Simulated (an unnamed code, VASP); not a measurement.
## AlHF2 in VASP and in the unnamed code

File INCAR:

```
SYSTEM = AlHF2
PREC = Accurate
ENCUT = 520
EDIFF = 1E-6
ISMEAR = 0
SIGMA = 0.1
LREAL = .FALSE.
LASPH = .TRUE.
NELM = 60
ALGO = Normal
ISIF = 2
LWAVE = .FALSE.
LCHARG = .FALSE.
GGA = PE
NBANDS = 17
```

KPOINTS

```
regular mesh
0
G
  6 6 4
  0 0 0
```

Contents of POSCAR:

```
AlHF2
1.0
    2.9536951800      0.0000000000      0.0000000000
    0.0000000000      3.0371915800      0.0000000000
    0.0000000000      0.0000000000      5.2952451800
Al H F
1 1 2
Direct
    0.0000000000      0.0000000000      0.0000000000
    0.5000000000      0.5000000000      0.5000000000
    0.0000000000      0.5000000000      0.7404888900
    0.0000000000      0.5000000000      0.2595111100
```

Input for the unnamed code:

```yaml
crystal:
  lattice:
    - [2.95369518, 0.0, 0.0]
    - [0.0, 3.03719158, 0.0]
    - [0.0, 0.0, 5.29524518]
  atoms:
    - { symbol: Al, position: [0.0, 0.0, 0.0] }
    - { symbol: H, position: [0.5, 0.5, 0.5] }
    - { symbol: F, position: [0.0, 0.5, 0.74048889] }
    - { symbol: F, position: [0.0, 0.5, 0.25951111] }
basis:
  ecutwfc: 420
kpoints:
  mp_grid: { grid: [6, 6, 4] }
hamiltonian:
  xc: pbe
scf:
  occupations: { method: gaussian, width: 0.1 }
  lower_state_search: "off"
output:
  forces: true
  stress: true
  eigenvalues: true
```

Change from the starting cell: species swapped into the CuPdO2 type (Pmmm, No. 47).

Alike in both runs: task single point; functional PBE; k mesh 6 × 6 × 4; occupations gaussian, width 0.1 eV; no spin polarisation.

```csv
,VASP,unnamed code
version,VASP 6.6.1,unnamed code
potentials or method,"VASP PAW PBE potentials, release 64 (Al, H, F)","scalar-relativistic, plane waves, PAW"
plane-wave cutoff (eV),520,420
valence electrons in the cell,18,18
```

```csv
,VASP,unnamed code,unnamed code less VASP
gap on the k mesh at the Fermi level (eV),none,none,-
pressure (GPa),-4.9,-4.8,+0.19
"traceless stress, the component that is largest in VASP (GPa)",0.52,0.47,-0.045
rms of the force components (eV/Å),0.253,0.266,+0.0128
```

Atom by atom the forces differ by 0.013 eV/Å (rms over components). A gap of «none» marks a metal or a gap that the smearing closes. With one functional, cell and mesh, what is left measures potentials, basis and numerics.

How long it took:

|  | VASP | unnamed code |
| --- | --- | --- |
| wall time | not given | 1.2 s |
| run on | 1 core | 1 thread |
| processor | Intel Xeon Platinum 8488C (Sapphire Rapids) | Intel Xeon Platinum 8488C (Sapphire Rapids) |
| launch command | `mpirun -np 1 vasp_std > vasp.out` | `dft run input.yaml --threads 1 --pin off --max-ram 2560MiB --backend cpu --events-out ev --progress --plain --runs-dir out` |

Each time is that of a single run on a shared host, so it is rough. A run may also have computed things that aren't shown. The unnamed code was a development build. These times show the scale of the cost.
